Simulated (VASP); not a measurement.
# HfSiO4 (P4/mmm) in VASP: notebook, part 2 of 2

VASP 6.6.1. The steps go on from the part before.

**5. Single point, PBE**

This run uses another cell than the first one, of 10.48 Å³/atom.

File INCAR:

```
PREC = Accurate
ENCUT = 520
EDIFF = 1E-6
ISMEAR = 0
SIGMA = 0.1
LREAL = F
LASPH = T
NELM = 60
ALGO = Normal
ISIF = 2
LWAVE = F
LCHARG = F
GGA = PE
NBANDS = 28
```

File KPOINTS:

```
Automatic mesh
0
Gamma
  6 6 4
```

File POSCAR:

```
HfSiO4
1.0
    3.3098542200      0.0000000000      0.0000000000
    0.0000000000      3.3098542200      0.0000000000
    0.0000000000      0.0000000000      5.7400321100
Hf Si O
1 1 4
Direct
    0.5000000000      0.5000000000      0.5000000000
    0.0000000000      0.0000000000      0.0000000000
    0.0000000000      0.0000000000      0.7185918700
    0.0000000000      0.0000000000      0.2814081300
    0.5000000000      0.0000000000      0.0000000000
    0.0000000000      0.5000000000      0.0000000000
```

Launch:

```sh
$ cat potpaw_PBE.64/Hf_pv/POTCAR potpaw_PBE.64/Si/POTCAR potpaw_PBE.64/O/POTCAR > POTCAR
$ mpirun -np 1 vasp_std > vasp.out
```

Run time: 30 s. Hardware: 1 thread of AMD EPYC 9R45 (Zen 5), shared host; peak memory 0.18 GiB.

Results (log left out):

| Property | Result |
| --- | --- |
| Free energy | -44.6223 eV |
| Pressure | 10.0 GPa |
| Largest force | 8.726 eV/Å |
| Band gap on the k mesh | zero (bands 19 and 20 overlap by 1.73 eV) |

Forces in eV/Å, atoms in the order of the input:
```
Hf   0.000  0.000  0.000
Si   0.000  0.000  0.000
O    0.000  0.000 -8.726
O    0.000  0.000  8.726
O    0.000  0.000  0.000
O    0.000  0.000  0.000
```

Stress tensor (GPa, compression positive):
```
-2.27  0.00  0.00
 0.00 -2.27  0.00
 0.00  0.00 34.66
```

Levels at points of the mesh, in eV from the Fermi level:
```
           k point  band 15  band 16  band 17  band 18  band 19  band 20  band 21  band 22  band 23  band 24
(0.00, 0.00, 0.00)    -2.52    -1.76    -1.55    -1.46    -0.74    -0.74     0.56     1.03     2.91     3.00
(0.50, 0.00, 0.00)    -3.12    -2.61    -2.50    -1.98    -0.37     0.30     1.82     2.00     2.32     3.22
(0.50, 0.50, 0.00)    -4.24    -3.06    -0.76    -0.76     0.94     1.68     2.74     2.83     2.83     4.20
(0.00, 0.00, 0.50)    -2.56    -2.56    -2.15    -0.78    -0.78    -0.75     0.87     2.58     2.91     3.12
(0.50, 0.00, 0.50)    -2.54    -2.22    -2.02    -1.99    -1.85     0.83     1.18     2.13     2.30     2.95
(0.50, 0.50, 0.50)    -3.06    -2.62    -0.72    -0.72     0.95     0.95     2.52     2.77     2.77     4.20
```

Caveat: the stress differs along the axes, from -2 to 35 GPa; spin-orbit coupling is left out, which moves the levels of the heavy elements; forces of over 1 eV/Å act on the atoms, so gaps and moduli don't describe the material at rest.

**6. Single point, PBE**

File INCAR:

```
SYSTEM = HfSiO4
PREC = Accurate
ENCUT = 520
EDIFF = 1E-7
ISMEAR = 0
SIGMA = 0.1
LREAL = .FALSE.
LASPH = .TRUE.
NELM = 100
ALGO = Normal
ISIF = 2
LWAVE = .FALSE.
LCHARG = .TRUE.
GGA = PE
LELF = .TRUE.
LVHAR = .TRUE.
NBANDS = 28
```

File KPOINTS:

```
regular mesh
0
G
  6 6 4
  0 0 0
```

File POSCAR:

```
HfSiO4
1.0
    3.2061139150      0.0000000000      0.0000000000
    0.0000000000      3.2061139150      0.0000000000
    0.0000000000      0.0000000000      6.2056830968
Hf Si O
1 1 4
Direct
    0.5000000000      0.5000000000      0.5000000000
    0.0000000000      0.0000000000      0.0000000000
    0.0000000000      0.0000000000      0.6800516464
    0.0000000000      0.0000000000      0.3199483536
    0.5000000000      0.0000000000      0.0000000000
    0.0000000000      0.5000000000      0.0000000000
```

Potentials or basis: VASP PAW PBE potentials, release 64 (Hf_pv, Si, O).

Launch:

```sh
$ cat potpaw_PBE.64/Hf_pv/POTCAR potpaw_PBE.64/Si/POTCAR potpaw_PBE.64/O/POTCAR > POTCAR
$ mpirun -np 1 vasp_std > vasp.out
```

OUTCAR:

```text
SYSTEM = HfSiO4
   PREC = Accurate
   ENCUT = 520
   EDIFF = 1E-7
   ISMEAR = 0
   LREAL = .FALSE.
   LASPH = .TRUE.
   NELM = 100
   ISIF = 2
   GGA = PE

 ion  position               nearest neighbor table
   1  0.500  0.500  0.500-   3 2.53   4 2.53   3 2.53   4 2.53   3 2.53   4 2.53   3 2.53   4 2.53

   2  0.000  0.000  0.000-   5 1.60   6 1.60   6 1.60   5 1.60   3 1.99   4 1.99
   3  0.000  0.000  0.680-   2 1.99   1 2.53   1 2.53   1 2.53   1 2.53
   4  0.000  0.000  0.320-   2 1.99   1 2.53   1 2.53   1 2.53   1 2.53
   5  0.500  0.000  0.000-   2 1.60   2 1.60
   6  0.000  0.500  0.000-   2 1.60   2 1.60

  LATTYP: Found a simple tetragonal cell.
 ALAT       =     3.2061139150
 C/A-ratio  =     1.9355778557

  Lattice vectors:

 A1 = (   3.2061139150,   0.0000000000,   0.0000000000)
 A2 = (   0.0000000000,   3.2061139150,   0.0000000000)
 A3 = (   0.0000000000,   0.0000000000,   6.2056830968)

Analysis of symmetry for initial positions (statically):
=====================================================================
 Subroutine PRICEL returns:
 Original cell was already a primitive cell.

 Routine SETGRP: Setting up the symmetry group for a
 simple tetragonal supercell.

 Subroutine GETGRP returns: Found 16 space group operations
 (whereof 16 operations were pure point group operations)
 out of a pool of 16 trial point group operations.

The static configuration has the point symmetry D_4h.

Analysis of symmetry for dynamics (positions and initial velocities):
=====================================================================
 Subroutine PRICEL returns:
 Original cell was already a primitive cell.

 Routine SETGRP: Setting up the symmetry group for a
 simple tetragonal supercell.

 Subroutine GETGRP returns: Found 16 space group operations
 (whereof 16 operations were pure point group operations)
[... 131 lines left out ...]
  volume/ion in A,a.u.               =      10.63        71.75
  Fermi-wavevector in a.u.,A,eV,Ry     =   1.377485  2.603069 25.816576  1.897465
  Thomas-Fermi vector in A             =   2.502634
   LORBIT       =      0    0 simple, 1 ext, 2 COOP (PROOUT), +10 PAW based schemes
   GGA     = PE    functional components
   LHFCALC =     F    Hartree Fock is set to
   AEXX    =    0.0000 exact exchange contribution
   IVDW    =     0    specifies the selected vdW correction
   LEPSILON=     F    determine dielectric tensor
   LRPA    =     F    only Hartree local field effects (RPA)
 non-spin polarized calculation
 Gauss-broadening in eV      SIGMA  =   0.10
  energy-cutoff  :      520.00
  volume of cell :       63.79
 maximum number of plane-waves:      1750
 NGX is ok and might be reduce to    24
   NGX = 11   NGY = 11   NGZ = 23

 number of electron      37.9999984 magnetization

 Free energy of the ion-electron system (eV)
  ---------------------------------------------------
  ext. energy  EPLUGINS =         0.00000000
  ---------------------------------------------------
  free energy    TOTEN  =       -46.66313007 eV

  energy without entropy =      -46.65915148  energy(sigma->0) =      -46.66114077

 E-fermi :   5.7535     XC(G=0): -11.3328

 val. band max:        5.6664343886   @ k =   0.1667   0.1667   0.0000
 cond. band min:       5.8581357196   @ k =   0.3333   0.3333   0.0000
 fundamental gap:      0.1917013310
 Fermi energy:         5.7534851157

 k-point     1 :       0.0000    0.0000    0.0000
  band No.  band energies     occupation
      1     -27.3766      2.00000
      2     -26.7743      2.00000
      3     -26.7743      2.00000
      4     -16.0616      2.00000
      5     -13.0174      2.00000
      6     -12.1988      2.00000
[... 733 lines left out ...]
     27      14.7094      0.00000
     28      16.0966      0.00000

 [... further k-points ...]

------------------------ aborting loop because EDIFF is reached ----------------------------------------

  FORCE on cell =-STRESS in cart. coord.  units (eV):
  Direction    XX          YY          ZZ          XY          YZ          ZX
  --------------------------------------------------------------------------------------
  -------------------------------------------------------------------------------------
  Total       -0.3334559     -0.3334559     -0.1711978      0.0000000      0.0000000      0.0000000
  in kB       -8.3753204     -8.3753204     -4.2999297      0.0000000      0.0000000      0.0000000
  external PRESSURE =      -7.0168569 kB  Pullay stress =       0.0000000 kB

 VOLUME and BASIS-vectors are now :
 -----------------------------------------------------------------------------
  energy-cutoff  :      520.00
  volume of cell :       63.79
      direct lattice vectors                 reciprocal lattice vectors
     3.206113915  0.000000000  0.000000000     0.311904077  0.000000000  0.000000000
     0.000000000  3.206113915  0.000000000     0.000000000  0.311904077  0.000000000
     0.000000000  0.000000000  6.205683097     0.000000000  0.000000000  0.161142615

 POSITION                                       TOTAL-FORCE (eV/Angst)
 -----------------------------------------------------------------------------------
      1.60306      1.60306      3.10284         0.000000     -0.000000     -0.000000
      0.00000      0.00000      0.00000         0.000000     -0.000000     -0.000000
      0.00000      0.00000      4.22019         0.000000      0.000000     -0.063923
      0.00000      0.00000      1.98550        -0.000000      0.000000      0.063923
      1.60306      0.00000      0.00000         0.000000     -0.000000     -0.000000
      0.00000      1.60306      0.00000         0.000000     -0.000000     -0.000000
 -----------------------------------------------------------------------------------
    total drift:                                0.000000      0.000000     -0.000000

  FREE ENERGIE OF THE ION-ELECTRON SYSTEM (eV)
  ---------------------------------------------------
  free  energy   TOTEN  =       -46.6631300669 eV

  energy  without entropy=      -46.6591514819  energy(sigma->0) =      -46.66114077
```

OSZICAR:

```text
N       E                     dE             d eps       ncg     rms          rms(c)
DAV:   1     0.187933922001E+03    0.18793E+03   -0.21529E+04  1696   0.131E+03
DAV:   2    -0.485012569854E+02   -0.23644E+03   -0.22871E+03  2056   0.317E+02
DAV:   3    -0.588991174883E+02   -0.10398E+02   -0.10352E+02  2032   0.627E+01
DAV:   4    -0.589796911971E+02   -0.80574E-01   -0.80523E-01  2032   0.613E+00
DAV:   5    -0.589804780066E+02   -0.78681E-03   -0.78674E-03  2000   0.584E-01    0.270E+01
DAV:   6    -0.471310045241E+02    0.11849E+02   -0.35824E+01  1860   0.335E+01    0.264E+01
DAV:   7    -0.468185341135E+02    0.31247E+00   -0.20885E+00  1896   0.834E+00    0.205E+01
DAV:   8    -0.467301425287E+02    0.88392E-01   -0.67966E-01  1860   0.546E+00    0.305E+00
DAV:   9    -0.466685310692E+02    0.61611E-01   -0.21291E-01  1928   0.336E+00    0.158E+00
DAV:  10    -0.466628494419E+02    0.56816E-02   -0.28275E-02  1896   0.107E+00    0.411E-01
DAV:  11    -0.466632247227E+02   -0.37528E-03   -0.91583E-03  1896   0.504E-01    0.152E-01
DAV:  12    -0.466631684984E+02    0.56224E-04   -0.17477E-03  1880   0.331E-01    0.160E-01
DAV:  13    -0.466631142251E+02    0.54273E-04   -0.51008E-04  1840   0.140E-01    0.356E-02
DAV:  14    -0.466631359389E+02   -0.21714E-04   -0.15636E-04  1824   0.706E-02    0.185E-02
DAV:  15    -0.466631312164E+02    0.47225E-05   -0.13063E-05  1896   0.207E-02    0.125E-02
DAV:  16    -0.466631303883E+02    0.82806E-06   -0.40741E-06  1916   0.109E-02    0.392E-03
DAV:  17    -0.466631300545E+02    0.33383E-06   -0.89304E-07  1888   0.646E-03    0.129E-03
DAV:  18    -0.466631300669E+02   -0.12384E-07   -0.90335E-08  1196   0.186E-03
   1 F= -.46663130E+02 E0= -.46661141E+02  d E =-.397858E-02
```

stdout:

```text
POSCAR found type information on POSCAR HfSiO
 POSCAR found :  3 types and       6 ions
 scaLAPACK will be used
 LDA part: xc-table for (Slater+PW92), standard interpolation
 POSCAR, INCAR and KPOINTS ok, starting setup
 FFT: planning ... GRIDC
 FFT: planning ... GRID_SOFT
 FFT: planning ... GRID
 WAVECAR not read
 entering main loop
```

It took 25 s on 1 thread of AMD EPYC 9R45 (Zen 5), shared host; peak memory 0.17 GiB.

Results:

```yaml
Free_energy: -46.6631 eV
Pressure: -0.7 GPa
Largest_force: 0.064 eV/Å
Band_gap_on_the_k_mesh: zero (bands 19 and 20 overlap by 1.88 eV)
```

Forces in eV/Å, atoms in the order of the input:
```
Hf   0.000  0.000  0.000
Si   0.000  0.000  0.000
O    0.000  0.000 -0.064
O    0.000  0.000  0.064
O    0.000  0.000  0.000
O    0.000  0.000  0.000
```

Caveat: spin-orbit coupling is left out, which moves the levels of the heavy elements.

**7. Overview**

| task | cell | k mesh | cutoff (eV) | gap on the mesh (eV) | pressure (GPa) | largest force (eV/Å) |
| --- | --- | --- | --- | --- | --- | --- |
| single point | a = 3.206, b = 3.206, c = 6.206 Å, 6 atoms, atomic positions A | 6 × 6 × 4 | 520 | none | -0.7 | 0.06 |
| single point | a = 3.206, b = 3.206, c = 6.214 Å, 6 atoms, atomic positions B | 12 × 12 × 6 | 520 | none | -0.7 | 0.06 |
| relaxation of cell and atoms | relaxed from a = 3.206, b = 3.206, c = 6.206 Å, 6 atoms, atomic positions A | 12 × 12 × 6 | 600 | none | 0.0 | - |
| single point | a = 3.310, b = 3.310, c = 5.740 Å, 6 atoms, atomic positions C | 6 × 6 × 4 | 520 | none | 10.0 | 8.73 |

Alike in all rows: level PBE; potentials or basis VASP PAW PBE potentials, release 64 (Hf_pv, Si, O); no spin polarisation; smearing gaussian 0.1 eV.

Caveats: spin-orbit coupling is left out, which moves the levels of the heavy elements; the stress differs along the axes, from -2 to 35 GPa (at least some runs); forces of over 1 eV/Å act on the atoms, so gaps and moduli don't describe the material at rest (at least some runs).

Absolute energies hang on the potentials; compare differences alone.

The gap in the log of VASP goes by the Fermi energy; the results here count the filled bands.